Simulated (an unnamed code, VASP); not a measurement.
# AlGa3N4: VASP beside the unnamed code

```
CELL_PARAMETERS angstrom
4.42675 -0.15494 -0.15494
-0.15494 4.42675 -0.15494
-0.15494 -0.15494 4.42675
ATOMIC_POSITIONS crystal
Al 0.00000 0.00000 0.00000
Ga 0.50000 0.50000 0.00000
Ga 0.50000 0.00000 0.50000
Ga 0.00000 0.50000 0.50000
N 0.75481 0.75481 0.24519
N 0.75481 0.24519 0.75481
N 0.24519 0.75481 0.75481
N 0.24519 0.24519 0.24519
```

Change from the starting cell: equal engineering shear yz, xz and xy -0.0700, equal normal strain along x, y and z +0.0000.

Alike in both runs: task single point; functional LDA; k mesh 6 × 6 × 6; occupations gaussian, width 0.05 eV; no spin polarisation.

|  | VASP | unnamed code |
| --- | --- | --- |
| version | VASP 6.6.1 | unnamed code |
| potentials or method | VASP PAW LDA potentials, release 64 (Al, Ga_d, N_h) | scalar-relativistic, plane waves, PAW |
| plane-wave cutoff (eV) | 1330 | 520 |
| valence electrons in the cell | 62 | 62 |

The unnamed code gave:

| Property | Result |
| --- | --- |
| gap on the k mesh at the Fermi level (eV) | 2.14 |
| least direct gap on the mesh (eV) | 2.14 |
| pressure (GPa) | 4.4 |
| traceless stress, the component that is largest in VASP (GPa) | 16.97 |
| rms of the force components (eV/Å) | 1.040 |

**Question.** What did VASP give for the same quantities?

**Answer.** gap on the k mesh at the Fermi level (eV): 2.15; least direct gap on the mesh (eV): 2.15; pressure (GPa): 5.4; traceless stress, the component that is largest in VASP (GPa): 17.17; rms of the force components (eV/Å): 1.067.

The unnamed code warns that its potentials were made for another functional, while VASP's fit it. LDA's correlation is that of Perdew and Zunger in VASP and of Perdew and Wang (1992) in the unnamed code. Atom by atom the forces differ by 0.028 eV/Å (rms over components).

Cost of the runs:

|  | VASP | unnamed code |
| --- | --- | --- |
| wall time | not given | 7.3 s |
| run on | 1 core | 2 threads |
| processor | AMD EPYC 7R43 (Zen 3) | Arm Neoverse V2 |
| launch command | `mpirun -np 1 vasp_std > vasp.out` | `dft run input.yaml --threads 2 --pin off --max-ram 4096MiB --backend cpu --events-out ev --progress --plain --runs-dir out` |

Each run was timed once on a shared host, so it is rough. A run may also have computed things that aren't shown. The unnamed code was a development build.
